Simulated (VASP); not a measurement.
Cu3Sn:

```
Cu Sn
1.0
     0.00000    3.08303    3.08303
     3.08303    0.00000    3.08303
     3.08303    3.08303    0.00000
Cu Sn
3 1
Direct
  0.50000 0.50000 0.50000
  0.75000 0.75000 0.75000
  0.25000 0.25000 0.25000
  0.00000 0.00000 0.00000
```

| Quantity | Value |
| --- | --- |
| Program | VASP 6.6.1 |
| Task | relaxation of volume and atoms at fixed shape |
| Functional | PBEsol |
| Potentials or basis | VASP PAW PBE potentials, release 64 (Cu, Sn_d) |
| Cutoff | 600 eV |
| k mesh | 7 × 7 × 7 |
| Occupations | fermi-dirac, width 0.05 eV |
| Spin | no spin polarisation |

At the start: pressure -5.8 GPa; volume 14.65 Å³/atom.

Q: How do energy, volume and symmetry change on relaxing?

A: Over 3 steps the energy falls by 14.3 meV/atom and the volume is 13.91 Å³/atom (-5.1 %); space group Fm-3m (No. 225, to 0.1 Å) before and after.

The path:
| step | energy change (eV) | largest force (eV/Å) | pressure (GPa) | volume (Å³) |
| --- | --- | --- | --- | --- |
| 1 | 0.0000 | 0.0000 | -5.85 | 58.61 |
| 2 | -0.0417 | 0.0000 | 3.62 | 54.19 |
| 3 | -0.0573 | 0.0000 | -0.02 | 55.63 |

Final structure:
```yaml
crystal:
  lattice:
    - [0.00000, 3.02989, 3.02989]
    - [3.02989, 0.00000, 3.02989]
    - [3.02989, 3.02989, 0.00000]
  atoms:
    - { symbol: Cu, position: [0.50000, 0.50000, 0.50000] }
    - { symbol: Cu, position: [0.75000, 0.75000, 0.75000] }
    - { symbol: Cu, position: [0.25000, 0.25000, 0.25000] }
    - { symbol: Sn, position: [0.00000, 0.00000, 0.00000] }
```

Caveat: the PAW data sets were made with another functional, which shifts forces and pressure a little.

Time and hardware: the PBEsol cell relaxation behind this (4 atoms in its input) needed 85 s of wall time on one MPI rank of Intel Xeon 8481C. Launch command: `mpirun -np 1 vasp_std > vasp.out`. The host was shared with other jobs, which can slow a run.
